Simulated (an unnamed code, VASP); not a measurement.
One calculation of WS2, two programs

```xyz
3
Lattice="1.5998 0.9236 6.2444 -1.5998 0.9236 6.2444 0.0000 -1.8473 6.2444" Properties=species:S:1:pos:R:3 pbc="T T T"
W     0.0000    0.0000    0.0000
S     0.0000    0.0000   10.8841
S     0.0000    0.0000   14.0556
```

Alike in both runs: task single point; functional r2SCAN; k mesh 10 × 10 × 10; occupations fermi-dirac, width 0.05 eV; no spin polarisation.

```csv
,VASP,unnamed code
version,VASP 6.6.1,unnamed code
potentials or method,"VASP PAW PBE potentials, release 64 (W_sv, S)",unnamed-code PAW
plane-wave cutoff (eV),520,500
valence electrons in the cell,26,26
```

The unnamed code gave:

```
gap on the k mesh at the Fermi level (eV)                     : 1.20
least direct gap on the mesh (eV)                             : 2.25
pressure (GPa)                                                : -3.8
traceless stress, the component that is largest in VASP (GPa) : -1.05
rms of the force components (eV/Å)                            : 0.410
```

Problem. What did VASP give for the same quantities?

Solution. gap on the k mesh at the Fermi level (eV): 1.22; least direct gap on the mesh (eV): 2.25; pressure (GPa): -3.7; traceless stress, the component that is largest in VASP (GPa): -1.10; rms of the force components (eV/Å): 0.402.

VASP's potentials were made for PBE, not for r2SCAN. Atom by atom the forces differ by 0.009 eV/Å (rms over components).

Neither program's run includes spin-orbit coupling.

Run times:

- unnamed code: 11 s of wall time on 2 threads of an Arm Neoverse V2, started by `dft run input.yaml --threads 2 --pin off --max-ram 5632MiB --backend cpu --events-out ev --progress --plain --runs-dir out`.

Each run was timed once on a host shared with other jobs, which can slow it. A run may also have computed things that aren't shown. The unnamed code was a development build.
